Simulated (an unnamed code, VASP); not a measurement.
## SiO2 in VASP and in the unnamed code

Contents of POSCAR:

```
SiO2
1.0
   -1.7424829218      1.7424829218      4.1922323413
    1.7424829218     -1.7424829218      4.1922323413
    1.7424829218      1.7424829218     -4.1922323413
Si O
2 4
Direct
    0.7500000000      0.2500000000      0.5000000000
    0.0000000000      0.0000000000      0.0000000000
    0.5404968811      0.0404968811      0.5000000000
    0.7904968811      0.7904968811      0.0000000000
    0.2095031189      0.2095031189      0.0000000000
    0.9595031189      0.4595031189      0.5000000000
```

Contents of INCAR.step1:

```
ALGO = Normal ; EDIFF = 1E-4
ENCUT = 520 ; GGA = PE
ISMEAR = -1 ; LASPH = T
LCHARG = F ; LREAL = F
LWAVE = T ; NBANDS = 25
NELM = 100 ; PREC = Accurate
SIGMA = 0.03
```

The input INCAR.step2:

```
ALGO = Normal ; BPARAM = 11.95
CPARAM = 0.0093 ; EDIFF = 1E-7
ENCUT = 520 ; ISIF = 2
ISMEAR = -1 ; ISTART = 1
IVDW_NL = 2 ; LASPH = T
LCHARG = T ; LELF = T
LMIXTAU = T ; LREAL = F
LUSE_VDW = T ; LVHAR = T
LWAVE = F ; METAGGA = R2SCAN
NBANDS = 25 ; NELM = 100
PREC = Accurate ; SIGMA = 0.03
```

Contents of KPOINTS:

```
k-points
0
Gamma
  12 12 12
```

Input for the unnamed code:

```yaml
crystal:
  lattice:
    - [-1.7424829218, 1.7424829218, 4.1922323413]
    - [1.7424829218, -1.7424829218, 4.1922323413]
    - [1.7424829218, 1.7424829218, -4.1922323413]
  atoms:
    - { symbol: Si, position: [0.75, 0.25, 0.5] }
    - { symbol: Si, position: [0.0, 0.0, 0.0] }
    - { symbol: O, position: [0.5404968811, 0.0404968811, 0.5] }
    - { symbol: O, position: [0.7904968811, 0.7904968811, 0.0] }
    - { symbol: O, position: [0.2095031189, 0.2095031189, 0.0] }
    - { symbol: O, position: [0.9595031189, 0.4595031189, 0.5] }
kpoints:
  mp_grid: { grid: [12, 12, 12] }
  band_path:
    path:
      - [0.0, 0.0, 0.0]
      - [0.0, 0.0, 0.5]
      - [0.25, 0.25, 0.25]
      - [0.0, 0.5, 0.0]
      - [0.5, 0.5, -0.5]
      - [0.2931903159, 0.7068096841, -0.2931903159]
      - [-0.2931903159, 0.2931903159, 0.2931903159]
      - [-0.0863806319, 0.0863806319, 0.5]
      - [0.5, 0.5, -0.0863806319]
    npoints: 1
hamiltonian:
  xc: r2scan
  dispersion: rvv10
scf:
  occupations: { method: fermi_dirac, width: 0.03 }
  n_extra_bands: 5
output:
  forces: true
  stress: true
  eigenvalues: true
```

Alike in both runs: task single point; functional r2SCAN; dispersion rVV10; k mesh 12 × 12 × 12; occupations fermi-dirac, width 0.03 eV; no spin polarisation.

```csv
,VASP,unnamed code
version,VASP 6.6.1,unnamed code
potentials or method,"VASP PAW PBE potentials, release 64 (Si, O)","plane waves, PAW"
plane-wave cutoff (eV),520,500
valence electrons in the cell,32,32
```

VASP gave:

* gap on the k mesh at the Fermi level (eV): 7.24
* pressure (GPa): 0.5
* traceless stress, the component that is largest in VASP (GPa): 0.55
* rms of the force components (eV/Å): 0.006

**Question.** What did the unnamed code give for the same quantities?

**Answer.** gap on the k mesh at the Fermi level (eV): 7.24; pressure (GPa): 0.0; traceless stress, the component that is largest in VASP (GPa): 0.00; rms of the force components (eV/Å): 0.000.

VASP's potentials were made for PBE, not for r2SCAN. Atom by atom the forces differ by 0.006 eV/Å (rms over components).

How long it took:

- unnamed code: 12 s of wall time on 2 threads of an AMD EPYC 7R13 (Zen 3), started by `dft run input.yaml --threads 2 --pin off --max-ram 20275MiB --backend cpu --events-out ev --progress --plain --runs-dir out`.

Each time is that of a single run on a shared host, so it is rough. A run may also have computed things that aren't shown. The unnamed code was a development build.
